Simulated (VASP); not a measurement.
Input of a VASP 6.6.1 run:

File INCAR:

```
ALGO     = Normal         # electronic algorithm
EDIFF    = 1E-6           # SCF threshold, eV
ENCUT    = 600            # plane-wave cutoff, eV
GGA      = PE             # functional
GGA_COMPAT= False        
ISIF     = 2              # what is computed and relaxed
ISMEAR   = -1             # smearing method
LASPH    = True           # aspherical terms in the spheres
LCHARG   = True           # write CHGCAR
LELF     = True           # ELF
LREAL    = False          # projectors in reciprocal space
LVHAR    = True         
LWAVE    = False          # write WAVECAR
NBANDS   = 29             # bands
NELM     = 120            # most SCF steps
PREC     = Accurate       # precision mode
SIGMA    = 0.1            # smearing width, eV
```

KPOINTS

```
Automatic mesh
0
Gamma
  4 4 4
  0.5 0.5 0
```

The input POSCAR:

```
P3C
1.0
    4.9706330000      0.0645680000      0.0221390000
    0.0645680000      4.8264720000      0.0358280000
    0.0221390000      0.0358280000      4.8708530000
C P
2 6
Direct
    0.0122340000      0.9991340000      0.0004560000
    0.4928100000      0.4926310000      0.5215070000
    0.2527930000      0.0020920000      0.5030510000
    0.4965130000      0.7470650000      0.9990810000
    0.7532130000      0.0047530000      0.5100230000
    0.4950550000      0.2510320000      0.9931650000
    0.0011940000      0.5046980000      0.7462300000
    0.9922020000      0.4917410000      0.2515040000
```

Potentials or basis: VASP PAW PBE potentials, release 64 (C, P).

Command:

```sh
$ cat potpaw_PBE.64/C/POTCAR potpaw_PBE.64/P/POTCAR > POTCAR
$ mpirun -np 1 vasp_std > vasp.out
```

(1) Predict the band gap on the k mesh.

(2) Estimate the pressure.

(3) Estimate the largest force.

Results:

(1) zero (bands 19 and 20 overlap by 0.94 eV).

(2) -9.9 GPa.

(3) 0.819 eV/Å.

Caveat: the cell stands under tension.

The PBE single point behind this (8 atoms in its input) took 2.5 min (wall time) on one MPI rank of Intel Xeon 8481C. The host was shared with other jobs, which can slow a run.
